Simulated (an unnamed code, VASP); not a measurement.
# AlN in VASP and in the unnamed code

```xyz
2
Lattice="0.0617 1.9998 1.9998 1.9998 0.0617 1.9998 1.9998 1.9998 0.0617" Properties=species:S:1:pos:R:3 pbc="T T T"
Al    0.0000    0.0000    0.0000
N     2.0306    2.0306    2.0306
```

Change from the starting cell: epitaxial_111 strain -4.0%.

Alike in both runs: task single point; functional HSE06; k mesh 8 × 8 × 8; no spin polarisation.

|  | VASP | unnamed code |
| --- | --- | --- |
| version | VASP 6.6.1 | unnamed code |
| potentials or method | VASP PAW PBE potentials, release 64 (Al, N) | plane waves, PAW |
| plane-wave cutoff (eV) | 520 | 420 |
| occupations | gaussian, width 0.01 eV | fixed |
| valence electrons in the cell | 8 | 8 |

```csv
,VASP,unnamed code,unnamed code less VASP
gap on the k mesh at the Fermi level (eV),5.85,5.82,-0.027
pressure (GPa),22.9,22.8,-0.13
"traceless stress, the component that is largest in VASP (GPa)",-11.99,-11.99,-0.003
```

The unnamed code's warnings: stress exchange threshold loose, stress scf threshold loose.

Cost of the runs:

- unnamed code: 24 s of wall time on 1 NVIDIA H100 GPU, with 2 threads of an AMD EPYC 7R13 (Zen 3).

Each run was timed once on a host shared with other jobs, which can slow it. A time includes anything else that the run computed. The unnamed code was a development build. These times show the scale of the cost.
